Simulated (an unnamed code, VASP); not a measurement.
**Ir: VASP beside the unnamed code**

```
Ir
1.0
     2.73803    0.00000    0.00000
    -1.36901    2.37120    0.00000
     0.00000    0.00000   19.83730
Ir
5
Cartesian
  2.0535 0.3952 5.5000
  -0.6845 1.9760 7.6888
  0.6845 1.1856 9.9187
  2.0535 0.3952 12.1485
  -0.6845 1.9760 14.3373
```

Alike in both runs: task single point; functional PBE; k mesh 15 × 15 × 1; occupations fermi-dirac, width 0.1 eV; no spin polarisation.

|  | VASP | unnamed code |
| --- | --- | --- |
| version | VASP 6.6.1 | unnamed code |
| potentials or method | VASP PAW PBE potentials, release 64 (Ir), cutoff 520 eV | all-electron LAPW, scalar-relativistic |

VASP gave:

* rms of the force components (eV/Å): 0.010

Q: What did the unnamed code give for the same quantities?

A: rms of the force components (eV/Å): 0.002.

Atom by atom the forces differ by 0.012 eV/Å (rms over components). The unnamed code ran all-electron here, and VASP with PAW potentials. The unnamed code's warnings: vacuum density over bound.

Neither program's run includes spin-orbit coupling.

Run times:

|  | VASP | unnamed code |
| --- | --- | --- |
| wall time | not given | 54 s |
| run on | 1 core | 2 threads |
| processor | Intel Xeon 6975P-C (Granite Rapids) | AMD EPYC 9R45 (Zen 5) |
| launch command | `mpirun -np 1 vasp_std > vasp.out` | `dft run input.yaml --threads 2 --pin off --max-ram 4096MiB --backend cpu --events-out ev --progress --plain --runs-dir out` |

Each run was timed once on a shared host, so it is rough. A time includes anything else that the run computed. The unnamed code was a development build.
